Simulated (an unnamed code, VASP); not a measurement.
## Two plane-wave programs on Rh

```
Rh
1.0
     2.69001    0.00000    0.00000
    -1.34501    2.32962    0.00000
     0.00000    0.00000    4.49492
Rh
2
Cartesian
  1.3450 0.7765 3.3712
  0.0000 1.5531 1.1237
```

Change from the starting cell: strain -0.015 along x and y, +0.015 along z, atoms carried along.

Alike in both runs: task single point; functional r2SCAN; k mesh 18 × 18 × 12; occupations gaussian, width 0.15 eV; no spin polarisation.

|  | VASP | unnamed code |
| --- | --- | --- |
| version | VASP 6.6.1 | unnamed code |
| potentials or method | VASP PAW PBE potentials, release 64 (Rh_pv) | scalar-relativistic, plane waves, PAW |
| plane-wave cutoff (eV) | 520 | 500 |
| valence electrons in the cell | 30 | 34 |

The unnamed code gave:

```
gap on the k mesh at the Fermi level (eV)                     : none
pressure (GPa)                                                : -5.8
traceless stress, the component that is largest in VASP (GPa) : -5.67
```

Problem. What did VASP give for the same quantities?

Solution. gap on the k mesh at the Fermi level (eV): none; pressure (GPa): -4.7; traceless stress, the component that is largest in VASP (GPa): -5.77.

VASP's potentials were made for PBE, not for r2SCAN. A gap of «none» marks a metal or a gap that the smearing closes. With one functional, cell and mesh, what is left measures potentials, basis and numerics. VASP's potentials hold 30 valence electrons a cell and the unnamed code's 34, so a difference there can come from the potentials and not from the codes.

How long it took:

|  | VASP | unnamed code |
| --- | --- | --- |
| wall time | not given | 27 s |
| run on | 1 core | 1 thread |
| processor | Intel Xeon 6975P-C (Granite Rapids) | Intel Xeon at 2.5 GHz (Skylake/Cascade Lake) |
| launch command | `mpirun -np 1 vasp_std > vasp.out` | `dft run input.yaml --threads 1 --pin off --max-ram 2560MiB --backend cpu --events-out ev --progress --plain --runs-dir out` |

Each time is that of a single run on a shared host, so it is rough. A time includes anything else that the run computed. The unnamed code was a development build. These times show the scale of the cost.
